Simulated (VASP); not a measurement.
Here is a VASP 6.6.1 calculation.

Contents of INCAR:

```
SYSTEM = KCl
PREC = Accurate
ENCUT = 500
EDIFF = 1E-6
ISMEAR = -1
SIGMA = 0.02
LREAL = .False.
LASPH = .True.
NELM = 120
ALGO = Normal
ISIF = 2
LWAVE = .False.
LCHARG = .True.
GGA = PE
LELF = .True.
LVHAR = .True.
NBANDS = 15
GGA_COMPAT = .False.
```

Contents of KPOINTS:

```
regular mesh
0
Gamma
  6 6 6
  0 0 0
```

The input POSCAR:

```
KCl
1.0
    0.0000000000      3.5072828304      3.3757597243
    3.5072828304      0.0000000000      3.3757597243
    3.5072828304      3.5072828304      0.0000000000
K Cl
1 1
Direct
    0.0000000000      0.0000000000      0.0000000000
    0.2500000000      0.2500000000      0.2500000000
```

Potentials or basis: VASP PAW PBE potentials, release 64 (K_sv, Cl).

The run is started by

```console
$ cat potpaw_PBE.64/K_sv/POTCAR potpaw_PBE.64/Cl/POTCAR > POTCAR
$ mpirun -np 1 vasp_std > vasp.out
```

Q: Predict the band gap on the k mesh.

A: 4.84 eV (least direct gap 4.89 eV).

Q: Estimate the pressure.

A: 0.8 GPa.

Caveat: the cell differs from its parent crystal (uniaxial z strain -3.8%); the structure was generated, so it needn't be the stable form of KCl. A k mesh can miss the band edges.

Run time: the PBE single point behind this (2 atoms in its input) took 30 s on one MPI rank of AMD EPYC 7R13 (Zen 3). The host was shared with other jobs, which can slow a run.
